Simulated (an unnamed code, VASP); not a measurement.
Ti: VASP beside the unnamed code

Contents of INCAR:

```
SYSTEM = Ti
ALGO     = Fast           ! electronic algorithm
EDIFF    = 1E-6           ! SCF threshold, eV
ENCUT    = 520            ! plane-wave cutoff, eV
GGA      = CA             ! functional
ISIF     = 2              ! what is computed and relaxed
ISMEAR   = 0              ! smearing method
LASPH    = .True.         ! aspherical terms in the spheres
LCHARG   = .False.        ! write CHGCAR
LREAL    = .False.        ! projectors in reciprocal space
LWAVE    = .False.        ! write WAVECAR
NBANDS   = 25             ! bands
NELM     = 100            ! most SCF steps
PREC     = Accurate       ! precision mode
SIGMA    = 0.15           ! smearing width, eV
```

KPOINTS

```
k-points
0
Gamma
  12 12 14
  0 0 0
```

The input POSCAR:

```
Ti
1.0
    4.5253908494      0.0000000000      0.0000000000
   -2.2626954247      3.9191034376      0.0000000000
    0.0000000000      0.0000000000      2.8167056119
Ti
3
Direct
    0.0000000000      0.0000000000      0.0000000000
    0.3333333333      0.6666666667      0.5000000000
    0.6666666667      0.3333333333      0.5000000000
```

Input for the unnamed code:

```yaml
crystal:
  lattice:
    - [4.5253908494, 0.0, 0.0]
    - [-2.2626954247, 3.9191034376, 0.0]
    - [0.0, 0.0, 2.8167056119]
  atoms:
    - { symbol: Ti, position: [0.0, 0.0, 0.0] }
    - { symbol: Ti, position: [0.3333333333, 0.6666666667, 0.5] }
    - { symbol: Ti, position: [0.6666666667, 0.3333333333, 0.5] }
basis:
  ecutwfc: 520.0
kpoints:
  mp_grid: { grid: [12, 12, 14] }
hamiltonian:
  xc: lda
  pseudopotentials: { kind: paw, paw: { folder: soft_1 } }
scf:
  occupations: { method: gaussian, width: 0.15 }
output:
  forces: true
  stress: true
  eigenvalues: true
```

Change from the starting cell: mode 6 frozen in at +0.000 Å, equal normal strain along x, y and z +0.0167.

Alike in both runs: task single point; functional LDA; k mesh 12 × 12 × 14; occupations gaussian, width 0.15 eV; no spin polarisation.

|  | VASP | unnamed code |
| --- | --- | --- |
| version | VASP 6.6.1 | unnamed code |
| potentials or method | VASP PAW LDA potentials, release 64 (Ti_sv) | scalar-relativistic, plane waves, PAW |
| plane-wave cutoff (eV) | 520 | 520 |
| valence electrons in the cell | 36 | 36 |

|  | VASP | unnamed code | unnamed code less VASP |
| --- | --- | --- | --- |
| gap on the k mesh at the Fermi level (eV) | none | none | - |
| pressure (GPa) | -6.0 | -5.8 | +0.14 |
| traceless stress, the component that is largest in VASP (GPa) | -0.21 | -0.22 | -0.018 |

The unnamed code warns that its potentials were made for another functional, while VASP's fit it. LDA's correlation is that of Perdew and Zunger in VASP and of Perdew and Wang (1992) in the unnamed code. A gap of «none» marks a metal or a gap that the smearing closes.

How long it took:

- unnamed code: 14 s of wall time on 2 threads of an Arm Neoverse N1, started by `dft run input.yaml --threads 2 --pin off --max-ram 4096MiB --backend cpu --events-out ev --progress --plain --runs-dir out`.

Each time is that of a single run on a host shared with other jobs, which can slow it. A run may also have computed things that aren't shown. The unnamed code was a development build. These times show the scale of the cost.
